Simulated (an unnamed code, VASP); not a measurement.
One calculation of GaSb, two programs

```
Ga Sb
1.0
     0.00000    3.02439    3.02439
     3.02439    0.00000    3.02439
     3.02439    3.02439    0.00000
Ga Sb
1 1
Direct
  0.00000 0.00000 0.00000
  0.25000 0.25000 0.25000
```

Alike in both runs: functional LDA; k mesh 12 × 12 × 12; occupations gaussian, width 0.1 eV; no spin polarisation.

The unnamed code relaxed the structure, and its values are those at the end. VASP's run is a single point on that final structure, the one shown.

|  | VASP | unnamed code |
| --- | --- | --- |
| version | VASP 6.6.1 | unnamed code |
| potentials or method | VASP PAW LDA potentials, release 64 (Ga_d, Sb_d_GW) | scalar-relativistic, plane waves, PAW |
| plane-wave cutoff (eV) | 500 | 420 |
| valence electrons in the cell | 28 | 28 |

|  | VASP | unnamed code | unnamed code less VASP |
| --- | --- | --- | --- |
| pressure (GPa) | 0.1 | 0.0 | -0.05 |

LDA's correlation is that of Perdew and Zunger in VASP and of Perdew and Wang (1992) in the unnamed code.

Spin-orbit coupling is off throughout.

How long it took:

|  | unnamed code | VASP |
| --- | --- | --- |
| wall time | 14 s | not given |
| run on | 4 threads | 1 core |
| processor | Intel Xeon at 2.7 GHz | AMD EPYC 7R13 (Zen 3) |
| launch command | `dft run input.yaml --threads 4 --pin off --max-ram 8192MiB --backend cpu --events-out ev --progress --plain --runs-dir out` | `mpirun -np 1 vasp_std > vasp.out` |

Each run was timed once on a shared host, so it is rough. The unnamed code's time covers its whole relaxation, of 5 steps. The unnamed code was a development build. These times show the scale of the cost.
